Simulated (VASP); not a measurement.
# MgB2 (P6/mmm) in VASP: notebook

Runs on MgB2. Level: LDA. Tasks: single point, relaxation of cell and atoms.

Program: VASP 6.6.1. These are calculated values, not measurements. Logs are shortened: lines on timing, memory, paths and dates and some standing lists are left out, and cuts for length are marked.

### 1 The cell of the first run

The structure is hexagonal, space group P6/mmm (No. 191). The conventional cell has a = 3.037 Å, b = 3.037 Å, c = 3.451 Å, α = 90.00°, β = 90.00°, γ = 120.00°. Mg (site symmetry 6/mmm) has 12 B at 2.46 Å and 6 Mg at 3.04 Å within 3.2 Å. Within 2.3 Å of B (site symmetry -6m2) lie 3 B at 1.75 Å.

### 2 Single point, LDA

File INCAR:

```
  PREC = Accurate
  ENCUT = 600
  EDIFF = 1E-6
  ISMEAR = -1
  SIGMA = 0.1
  LREAL = False
  LASPH = True
  NELM = 120
  ALGO = Normal
  ISIF = 2
  LWAVE = False
  LCHARG = False
  NBANDS = 11
  GGA_COMPAT = False
```

File KPOINTS:

```
regular mesh
0
Gamma
  12 12 10
```

File POSCAR:

```
MgB2
1.0
    3.0371700841      0.0000000000      0.0000000000
   -1.5185850421      2.6302664485      0.0000000000
    0.0000000000      0.0000000000      3.4510642277
Mg B
1 2
Direct
    0.0000000000      0.0000000000      0.0000000000
    0.3333333333      0.6666666667      0.5000000000
    0.6666666667      0.3333333333      0.5000000000
```

Potentials or basis: VASP PAW LDA potentials, release 64 (Mg, B).

Run with:

```bash
cat potpaw_LDA.64/Mg/POTCAR potpaw_LDA.64/B/POTCAR > POTCAR
mpirun -np 1 vasp_std > vasp.out
```

OUTCAR:

```text
PREC = Accurate
   ENCUT = 600
   EDIFF = 1E-6
   ISMEAR = -1
   LREAL = False
   LASPH = True
   NELM = 120
   ISIF = 2

 ion  position               nearest neighbor table
   1  0.000  0.000  0.000-   2 2.46   3 2.46   2 2.46   3 2.46   3 2.46   3 2.46   2 2.46   2 2.46
                             3 2.46   3 2.46   2 2.46   2 2.46
   2  0.333  0.667  0.500-   3 1.75   3 1.75   3 1.75   1 2.46   1 2.46   1 2.46   1 2.46   1 2.46
                             1 2.46
   3  0.667  0.333  0.500-   2 1.75   2 1.75   2 1.75   1 2.46   1 2.46   1 2.46   1 2.46   1 2.46
                             1 2.46

  LATTYP: Found a hexagonal cell.
 ALAT       =     3.0371700841
 C/A-ratio  =     1.1362762480

  Lattice vectors:

 A1 = (   3.0371700841,   0.0000000000,   0.0000000000)
 A2 = (  -1.5185850421,   2.6302664485,   0.0000000000)
 A3 = (   0.0000000000,   0.0000000000,   3.4510642277)

Analysis of symmetry for initial positions (statically):
=====================================================================
 Subroutine PRICEL returns:
 Original cell was already a primitive cell.

 Routine SETGRP: Setting up the symmetry group for a
 hexagonal supercell.

 Subroutine GETGRP returns: Found 24 space group operations
 (whereof 24 operations were pure point group operations)
 out of a pool of 24 trial point group operations.

The static configuration has the point symmetry D_6h.

Analysis of symmetry for dynamics (positions and initial velocities):
=====================================================================
 Subroutine PRICEL returns:
 Original cell was already a primitive cell.

 Routine SETGRP: Setting up the symmetry group for a
 hexagonal supercell.

 Subroutine GETGRP returns: Found 24 space group operations
 (whereof 24 operations were pure point group operations)
 out of a pool of 24 trial point group operations.

The dynamic configuration has the point symmetry D_6h.

 Subroutine INISYM returns: Found 24 space group operations
 (whereof 24 operations are pure point group operations),
 and found     1 'primitive' translations

----------------------------------------------------------------------------------------

                                     Primitive cell

  volume of cell :      27.5691

  direct lattice vectors                    reciprocal lattice vectors
     3.037170084  0.000000000  0.000000000     0.329253869  0.190094810  0.000000000
    -1.518585042  2.630266449  0.000000000     0.000000000  0.380189619  0.000000000
     0.000000000  0.000000000  3.451064228     0.000000000  0.000000000  0.289765688

  length of vectors
     3.037170084  3.037170084  3.451064228     0.380189619  0.380189619  0.289765688

  position of ions in fractional coordinates (direct lattice)
     0.000000000  0.000000000  0.000000000
     0.333333333  0.666666667  0.500000000
     0.666666667  0.333333333  0.500000000

  ion indices of the primitive-cell ions
   primitive index   ion index
                 1           1
                 2           2
                 3           3

----------------------------------------------------------------------------------------

 KPOINTS: regular mesh

Automatic generation of k-mesh.
 Grid dimensions read from file:
 generate k-points for:   12   12   10

 Generating k-lattice:

  Cartesian coordinates                     Fractional coordinates (reciprocal lattice)
     0.027437822  0.015841234  0.000000000     0.083333333  0.000000000  0.000000000
     0.000000000  0.031682468  0.000000000     0.000000000  0.083333333  0.000000000
     0.000000000  0.000000000  0.028976569     0.000000000  0.000000000  0.100000000

  Length of vectors
     0.031682468  0.031682468  0.028976569

  Shift w.r.t. Gamma in fractional coordinates (k-lattice)
     0.000000000  0.000000000  0.000000000

 Subroutine IBZKPT returns following result:
 ===========================================

 Found    114 irreducible k-points:

 Following reciprocal coordinates:
            Coordinates               Weight
  0.000000  0.000000  0.000000      1.000000
  0.083333  0.000000  0.000000      6.000000
  0.166667  0.000000  0.000000      6.000000
  0.250000  0.000000  0.000000      6.000000
  0.333333  0.000000  0.000000      6.000000
  0.416667  0.000000  0.000000      6.000000
[... 16 lines left out ...]
  0.250000  0.000000  0.100000     12.000000
  0.333333  0.000000  0.100000     12.000000
 [... further k-points ...]
   k-points           NKPTS =    114   k-points in BZ     NKDIM =    114   number of bands    NBANDS=     11
   number of dos      NEDOS =    301   number of ions     NIONS =      3
   total plane-waves  NPLWV =  16128
   dimension x,y,z NGX =    24 NGY =   24 NGZ =   28
   dimension x,y,z NGXF=    48 NGYF=   48 NGZF=   56
   ions per type =               1   2
   NGX,Y,Z   is equivalent  to a cutoff of  13.14, 13.14, 13.49 a.u.
   NGXF,Y,Z  is equivalent  to a cutoff of  26.27, 26.27, 26.98 a.u.
 SYSTEM =  unknown system
   PREC   = accura    normal or accurate (medium, high low for compatibility)
   ISTART =      0    job   : 0-new  1-cont  2-samecut
   ICHARG =      2    charge: 1-file 2-atom 10-const
   ISPIN  =      1    spin polarized calculation?
   LNONCOLLINEAR =      F non collinear calculations
   LSORBIT =      F    spin-orbit coupling
   LASPH  =      T    aspherical Exc in radial PAW
   ENCUT  =  600.0 eV  44.10 Ry    6.64 a.u.   6.07  6.07  6.89*2*pi/ulx,y,z
   NELM   =    120;   NELMIN=  2; NELMDL= -5     # of ELM steps
   EDIFF  = 0.1E-05   stopping-criterion for ELM
   LREAL  =      F    real-space projection
   EDIFFG = 0.1E-04   stopping-criterion for IOM
   NSW    =      0    number of steps for IOM
   IBRION =     -1    ionic relax: 0-MD 1-quasi-New 2-CG
   NFREE  =      0    steps in history (QN), initial steepest desc. (CG)
   ISIF   =      2    stress and relaxation
   ISYM   =      2    0-nonsym 1-usesym 2-fastsym
   POTIM  = 0.5000    time-step for ionic-motion
   TEBEG  =    0.0;   TEEND  =   0.0 temperature during run
   PSTRESS=    0.0 pullay stress
   NELECT =       8.0000    total number of electrons
   NUPDOWN=      -1.0000    fix difference up-down
   EMIN   =  10.00;   EMAX   =-10.00  energy-range for DOS
   EFERMI =   0.00;   METHOD = LEGACY
   ISMEAR =    -1;   SIGMA  =   0.10  broadening in eV -4-tet -1-fermi 0-gaus
   EFERMI_NEDOS =   21; number of points for ismear=-14 and -15
   IALGO  =     38    algorithm
   IMIX   =      4    mixing-type and parameters
     AMIX     =   0.40;   BMIX     =  1.00
     AMIX_MAG =   1.60;   BMIX_MAG =  1.00
  volume/ion in A,a.u.               =       9.19        62.02
  Fermi-wavevector in a.u.,A,eV,Ry     =   1.083838  2.048156 15.982816  1.174704
  Thomas-Fermi vector in A             =   2.219913
   LORBIT       =      0    0 simple, 1 ext, 2 COOP (PROOUT), +10 PAW based schemes
   GGA     = CA    functional components
   LHFCALC =     F    Hartree Fock is set to
   AEXX    =    0.0000 exact exchange contribution
   IVDW    =     0    specifies the selected vdW correction
   LEPSILON=     F    determine dielectric tensor
   LRPA    =     F    only Hartree local field effects (RPA)
 non-spin polarized calculation
  energy-cutoff  :      600.00
  volume of cell :       27.57
 maximum number of plane-waves:       942
   NGX = 13   NGY = 13   NGZ = 13

 number of electron       8.0000000 magnetization

 Free energy of the ion-electron system (eV)
  ---------------------------------------------------
  ext. energy  EPLUGINS =         0.00000000
  ---------------------------------------------------
  free energy    TOTEN  =       -17.29875163 eV

  energy without entropy =      -17.27516751  energy(sigma->0) =      -17.28695957

 E-fermi :   5.5543     XC(G=0): -11.3039

 val. band max:        5.4874190375   @ k =   0.0833   0.0000   0.2000
 cond. band min:       5.6294635269   @ k =   0.0833   0.0000   0.3000
 fundamental gap:      0.1420444894
 Fermi energy:         5.5542963264

 k-point     1 :       0.0000    0.0000    0.0000
  band No.  band energies     occupation
      1      -7.0098      2.00000
      2       2.6088      2.00000
      3       5.9462      0.03896
      4       5.9462      0.03896
      5       7.4523      0.00000
      6      12.0272      0.00000
      7      12.0272      0.00000
      8      14.2922      0.00000
      9      15.8267      0.00000
     10      18.6245      0.00000
     11      22.0879      0.00000

 k-point     2 :       0.0833    0.0000    0.0000
  band No.  band energies     occupation
      1      -6.8863      2.00000
      2       2.7289      2.00000
      3       5.3379      1.79384
      4       5.6527      0.54415
      5       7.5548      0.00000
      6      11.9787      0.00000
      7      12.5714      0.00000
      8      14.5076      0.00000
      9      15.3894      0.00000
     10      19.2200      0.00000
     11      21.5847      0.00000

 k-point     3 :       0.1667    0.0000    0.0000
  band No.  band energies     occupation
      1      -6.5174      2.00000
      2       3.0864      2.00000
      3       3.9014      2.00000
      4       5.0077      1.99158
      5       7.8776      0.00000
      6      11.6675      0.00000
      7      13.9574      0.00000
      8      14.2169      0.00000
      9      15.0222      0.00000
     10      20.6934      0.00000
     11      20.7564      0.00000

 k-point     4 :       0.2500    0.0000    0.0000
  band No.  band energies     occupation
      1      -5.9076      2.00000
      2       2.1773      2.00000
      3       3.6709      2.00000
      4       4.3340      1.99999
      5       8.3907      0.00000
      6      11.2360      0.00000
      7      12.6296      0.00000
      8      15.1593      0.00000
      9      15.8185      0.00000
     10      19.8844      0.00000
     11      20.4523      0.00000

 k-point     5 :       0.3333    0.0000    0.0000
  band No.  band energies     occupation
      1      -5.0651      2.00000
      2       0.4397      2.00000
      3       3.7931      2.00000
      4       4.4514      1.99997
      5       8.9961      0.00000
      6      10.9386      0.00000
      7      10.9567      0.00000
      8      14.5538      0.00000
      9      17.8575      0.00000
     10      19.1075      0.00000
     11      20.3977      0.00000
[... 211 lines left out ...]
 k-point    21 :       0.0833    0.0000    0.1000
  band No.  band energies     occupation
      1      -6.7955      2.00000
      2       2.0497      2.00000
      3       5.3788      1.70515
      4       5.6873      0.41838
      5       8.4328      0.00000
      6      12.0226      0.00000
      7      12.6011      0.00000
      8      14.2373      0.00000
      9      15.6065      0.00000
     10      19.2902      0.00000
     11      20.8222      0.00000

 k-point    22 :       0.1667    0.0000    0.1000
  band No.  band energies     occupation
      1      -6.4282      2.00000
      2       2.4131      2.00000
      3       3.9541      2.00000
      4       5.0397      1.98842
      5       8.7272      0.00000
      6      11.7350      0.00000
      7      13.5520      0.00000
      8      13.9905      0.00000
      9      15.6116      0.00000
     10      19.8769      0.00000
     11      19.9965      0.00000

 k-point    23 :       0.2500    0.0000    0.1000
  band No.  band energies     occupation
      1      -5.8210      2.00000
      2       2.2244      2.00000
      3       3.0255      2.00000
      4       4.3637      1.99999
      5       9.1723      0.00000
      6      11.2817      0.00000
      7      12.1196      0.00000
      8      15.7587      0.00000
      9      15.8535      0.00000
     10      19.2103      0.00000
     11      19.2682      0.00000

 k-point    24 :       0.3333    0.0000    0.1000
  band No.  band energies     occupation
      1      -4.9820      2.00000
      2       0.5005      2.00000
      3       3.8211      2.00000
      4       3.8218      2.00000
      5       9.4556      0.00000
      6      10.4339      0.00000
      7      11.3263      0.00000
      8      15.2196      0.00000
      9      17.8161      0.00000
     10      18.7068      0.00000
     11      18.8552      0.00000

 [... further k-points ...]

------------------------ aborting loop because EDIFF is reached ----------------------------------------

  FORCE on cell =-STRESS in cart. coord.  units (eV):
  Direction    XX          YY          ZZ          XY          YZ          ZX
  --------------------------------------------------------------------------------------
  -------------------------------------------------------------------------------------
  Total       -0.0984515     -0.0984515     -0.1163595      0.0000000      0.0000000      0.0000000
  in kB       -5.7215174     -5.7215174     -6.7622415      0.0000000      0.0000000      0.0000000
  external PRESSURE =      -6.0684254 kB  Pullay stress =       0.0000000 kB

 VOLUME and BASIS-vectors are now :
 -----------------------------------------------------------------------------
  energy-cutoff  :      600.00
  volume of cell :       27.57
      direct lattice vectors                 reciprocal lattice vectors
     3.037170084  0.000000000  0.000000000     0.329253869  0.190094810  0.000000000
    -1.518585042  2.630266449  0.000000000     0.000000000  0.380189619  0.000000000
     0.000000000  0.000000000  3.451064228     0.000000000  0.000000000  0.289765688

 POSITION                                       TOTAL-FORCE (eV/Angst)
 -----------------------------------------------------------------------------------
      0.00000      0.00000      0.00000         0.000000      0.000000      0.000000
     -0.00000      1.75351      1.72553         0.000000      0.000000      0.000000
      1.51859      0.87676      1.72553        -0.000000     -0.000000      0.000000
 -----------------------------------------------------------------------------------
    total drift:                                0.000000     -0.000000      0.000000

  FREE ENERGIE OF THE ION-ELECTRON SYSTEM (eV)
  ---------------------------------------------------
  free  energy   TOTEN  =       -17.2987516281 eV

  energy  without entropy=      -17.2751675100  energy(sigma->0) =      -17.28695957
```

Run time: 28 s. Hardware: 1 thread of Intel Xeon 8481C, shared host; peak memory 0.16 GiB.

What came out:

```yaml
Free_energy: -17.2988 eV
Pressure: -0.6 GPa
Band_gap_on_the_k_mesh: zero (bands 4 and 5 overlap by 3.96 eV)
```

[end of part 1 of 2]

The gap in the log of VASP goes by the Fermi energy; the results here count the filled bands.